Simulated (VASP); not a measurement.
# BAs (F-43m) in VASP: further runs

BAs is run at these levels: PBE; tasks: single point.

All numbers are computed with VASP 6.6.1; they aren't measurements. Logs are shortened: lines on timing, memory, paths and dates and some standing lists are left out, and cuts for length are marked.

**1. The cell of the first run**

It takes space group F-43m (No. 216, cubic). Conventional cell: a = 4.784 Å, b = 4.784 Å, c = 4.784 Å, α = 90.00°, β = 90.00°, γ = 90.00°. B (site symmetry -43m) has 4 As at 2.07 Å within 2.7 Å. As (site symmetry -43m) has 4 B at 2.07 Å within 2.7 Å.

**2. Single point, PBE**

INCAR

```
PREC     = Accurate       # precision mode
ENCUT    = 500            # plane-wave cutoff, eV
EDIFF    = 1E-6           # SCF threshold, eV
ISMEAR   = 0              # smearing method
SIGMA    = 0.01           # smearing width, eV
LREAL    = False          # projectors in reciprocal space
LASPH    = True           # aspherical terms in the spheres
NELM     = 120            # most SCF steps
ALGO     = Normal         # electronic algorithm
ISIF     = 2              # what is computed and relaxed
LWAVE    = False          # write WAVECAR
LCHARG   = True           # write CHGCAR
GGA      = PE             # functional
LELF     = True           # ELF
LVHAR    = True         
NBANDS   = 11             # bands
GGA_COMPAT= False
```

KPOINTS

```
Automatic mesh
0
Gamma
  18 18 18
```

POSCAR

```
BAs
1.0
    0.0000000000      2.3918676041      2.3918676041
    2.3918676041      0.0000000000      2.3918676041
    2.3918676041      2.3918676041      0.0000000000
B As
1 1
Direct
    0.0000000000      0.0000000000      0.0000000000
    0.2500000000      0.2500000000      0.2500000000
```

Potentials or basis: VASP PAW PBE potentials, release 64 (B, As).

The run is started by

```bash
$ cat potpaw_PBE.64/B/POTCAR potpaw_PBE.64/As/POTCAR > POTCAR
$ mpirun -np 1 vasp_std > vasp.out
```

OUTCAR:

```text
PREC = Accurate
   ENCUT = 500
   EDIFF = 1E-6
   ISMEAR = 0
   LREAL = False
   LASPH = True
   NELM = 120
   ISIF = 2
   GGA = PE

 ion  position               nearest neighbor table
   1  0.000  0.000  0.000-   2 2.07   2 2.07   2 2.07   2 2.07
   2  0.250  0.250  0.250-   1 2.07   1 2.07   1 2.07   1 2.07

  LATTYP: Found a face centered cubic cell.
 ALAT       =     4.7837352082

  Lattice vectors:

 A1 = (   0.0000000000,   2.3918676041,   2.3918676041)
 A2 = (   2.3918676041,   0.0000000000,   2.3918676041)
 A3 = (   2.3918676041,   2.3918676041,   0.0000000000)

Analysis of symmetry for initial positions (statically):
=====================================================================
 Subroutine PRICEL returns:
 Original cell was already a primitive cell.

 Routine SETGRP: Setting up the symmetry group for a
 face centered cubic supercell.

 Subroutine GETGRP returns: Found 24 space group operations
 (whereof 24 operations were pure point group operations)
 out of a pool of 48 trial point group operations.

The static configuration has the point symmetry T_d .

Analysis of symmetry for dynamics (positions and initial velocities):
=====================================================================
 Subroutine PRICEL returns:
 Original cell was already a primitive cell.

 Routine SETGRP: Setting up the symmetry group for a
 face centered cubic supercell.

 Subroutine GETGRP returns: Found 24 space group operations
 (whereof 24 operations were pure point group operations)
 out of a pool of 48 trial point group operations.

The dynamic configuration has the point symmetry T_d .

 Subroutine INISYM returns: Found 24 space group operations
 (whereof 24 operations are pure point group operations),
 and found     1 'primitive' translations

----------------------------------------------------------------------------------------

                                     Primitive cell

  volume of cell :      27.3679

  direct lattice vectors                    reciprocal lattice vectors
     0.000000000  2.391867604  2.391867604    -0.209041671  0.209041671  0.209041671
     2.391867604  0.000000000  2.391867604     0.209041671 -0.209041671  0.209041671
     2.391867604  2.391867604  0.000000000     0.209041671  0.209041671 -0.209041671

  length of vectors
     3.382611605  3.382611605  3.382611605     0.362070795  0.362070795  0.362070795

[... 87 lines left out ...]
   ISYM   =      2    0-nonsym 1-usesym 2-fastsym
   POTIM  = 0.5000    time-step for ionic-motion
   TEBEG  =    0.0;   TEEND  =   0.0 temperature during run
   PSTRESS=    0.0 pullay stress
   NELECT =       8.0000    total number of electrons
   NUPDOWN=      -1.0000    fix difference up-down
   EMIN   =  10.00;   EMAX   =-10.00  energy-range for DOS
   EFERMI =   0.00;   METHOD = LEGACY
   ISMEAR =     0;   SIGMA  =   0.01  broadening in eV -4-tet -1-fermi 0-gaus
   EFERMI_NEDOS =   21; number of points for ismear=-14 and -15
   IALGO  =     38    algorithm
   IMIX   =      4    mixing-type and parameters
     AMIX     =   0.40;   BMIX     =  1.00
     AMIX_MAG =   1.60;   BMIX_MAG =  1.00
  volume/ion in A,a.u.               =      13.68        92.34
  Fermi-wavevector in a.u.,A,eV,Ry     =   1.086487  2.053162 16.061039  1.180453
  Thomas-Fermi vector in A             =   2.222624
   LORBIT       =      0    0 simple, 1 ext, 2 COOP (PROOUT), +10 PAW based schemes
   GGA     = PE    functional components
   LHFCALC =     F    Hartree Fock is set to
   AEXX    =    0.0000 exact exchange contribution
   IVDW    =     0    specifies the selected vdW correction
   LEPSILON=     F    determine dielectric tensor
   LRPA    =     F    only Hartree local field effects (RPA)
 non-spin polarized calculation
 Gauss-broadening in eV      SIGMA  =   0.01
  energy-cutoff  :      500.00
  volume of cell :       27.37
 maximum number of plane-waves:       725
 NGX is ok and might be reduce to    28
   NGX = 13   NGY = 13   NGZ = 13

 number of electron       8.0000000 magnetization

 Free energy of the ion-electron system (eV)
  ---------------------------------------------------
  ext. energy  EPLUGINS =         0.00000000
  ---------------------------------------------------
  free energy    TOTEN  =       -11.40880473 eV

  energy without entropy =      -11.40880473  energy(sigma->0) =      -11.40880473

 E-fermi :   6.2068     XC(G=0): -10.5661

 val. band max:        6.0795315658   @ k =   0.0000   0.0000   0.0000
 cond. band min:       7.2618115729   @ k =   0.3889   0.3889   0.0000
 fundamental gap:      1.1822800070
 Fermi energy:         6.2067615702

 k-point     1 :       0.0000    0.0000    0.0000
  band No.  band energies     occupation
      1      -9.2831      2.00000
      2       6.0795      2.00000
      3       6.0795      2.00000
      4       6.0795      2.00000
      5       9.3508      0.00000
      6       9.3508      0.00000
      7       9.3508      0.00000
      8      10.7126      0.00000
      9      15.6418      0.00000
     10      19.0131      0.00000
     11      19.0131      0.00000
[... 309 lines left out ...]
 k-point    24 :      -0.2222    0.0556    0.0000
  band No.  band energies     occupation
      1      -8.3122      2.00000
      2       1.3802      2.00000
      3       4.3802      2.00000
      4       5.2037      2.00000
      5       9.3889      0.00000
      6      10.4620      0.00000
      7      10.9925      0.00000
      8      13.6635      0.00000
      9      16.6231      0.00000
     10      17.4170      0.00000
     11      18.1972      0.00000

 [... further k-points ...]

------------------------ aborting loop because EDIFF is reached ----------------------------------------

  FORCE on cell =-STRESS in cart. coord.  units (eV):
  Direction    XX          YY          ZZ          XY          YZ          ZX
  --------------------------------------------------------------------------------------
  -------------------------------------------------------------------------------------
  Total        0.4814299      0.4814299      0.4814299     -0.0000000     -0.0000000      0.0000000
  in kB       28.1839724     28.1839724     28.1839724     -0.0000000     -0.0000000      0.0000000
  external PRESSURE =      28.1839724 kB  Pullay stress =       0.0000000 kB

 VOLUME and BASIS-vectors are now :
 -----------------------------------------------------------------------------
  energy-cutoff  :      500.00
  volume of cell :       27.37
      direct lattice vectors                 reciprocal lattice vectors
     0.000000000  2.391867604  2.391867604    -0.209041671  0.209041671  0.209041671
     2.391867604  0.000000000  2.391867604     0.209041671 -0.209041671  0.209041671
     2.391867604  2.391867604  0.000000000     0.209041671  0.209041671 -0.209041671

 POSITION                                       TOTAL-FORCE (eV/Angst)
 -----------------------------------------------------------------------------------
      0.00000      0.00000      0.00000         0.000000     -0.000000      0.000000
      1.19593      1.19593      1.19593        -0.000000      0.000000     -0.000000
 -----------------------------------------------------------------------------------
    total drift:                               -0.000000     -0.000000     -0.000000

  FREE ENERGIE OF THE ION-ELECTRON SYSTEM (eV)
  ---------------------------------------------------
  free  energy   TOTEN  =       -11.4088047300 eV

  energy  without entropy=      -11.4088047300  energy(sigma->0) =      -11.40880473
```

Wall time 33 s (1 thread of Intel Xeon (Emerald Rapids), shared host); peak memory 0.2 GiB.

Results:

```
Free energy            : -11.4088 eV
Pressure               : 2.8 GPa
Band gap on the k mesh : 1.18 eV (least direct gap 3.27 eV)
```

A k mesh can miss the band edges.

**3. Single point, PBE**

INCAR

```
PREC     = Accurate       # precision mode
ENCUT    = 500            # plane-wave cutoff, eV
EDIFF    = 1E-6           # SCF threshold, eV
ISMEAR   = 0              # smearing method
SIGMA    = 0.01           # smearing width, eV
LREAL    = F              # projectors in reciprocal space
LASPH    = T              # aspherical terms in the spheres
NELM     = 120            # most SCF steps
ALGO     = Normal         # electronic algorithm
ISIF     = 2              # what is computed and relaxed
LWAVE    = F              # write WAVECAR
LCHARG   = F              # write CHGCAR
GGA      = PE             # functional
NBANDS   = 11             # bands
GGA_COMPAT= F
```

KPOINTS

```
Automatic mesh
0
Gamma
  8 8 8
```

POSCAR is that of step 2.

Potentials or basis: VASP PAW PBE potentials, release 64 (B, As).

The run is started by

```bash
$ cat potpaw_PBE.64/B/POTCAR potpaw_PBE.64/As/POTCAR > POTCAR
$ mpirun -np 1 vasp_std > vasp.out
```

It took 22 s on 1 thread of Intel Xeon 8481C, shared host; peak memory 0.16 GiB.

The run converged. Its results:

```
Free energy            : -11.4062 eV
Pressure               : 2.8 GPa
Band gap on the k mesh : 1.19 eV (least direct gap 3.27 eV)
```

Levels at points of the mesh, in eV from the valence-band top:
```csv
k point,band 2,band 3,band 4,band 5,band 6,band 7
"(0.00, 0.00, 0.00)",0.00,0.00,0.00,3.27,3.27,3.27
"(0.50, 0.00, 0.00)",-8.76,-1.81,-1.81,2.67,4.78,4.78
"(0.50, 0.50, 0.00)",-8.51,-4.06,-4.06,1.43,1.44,11.33
```
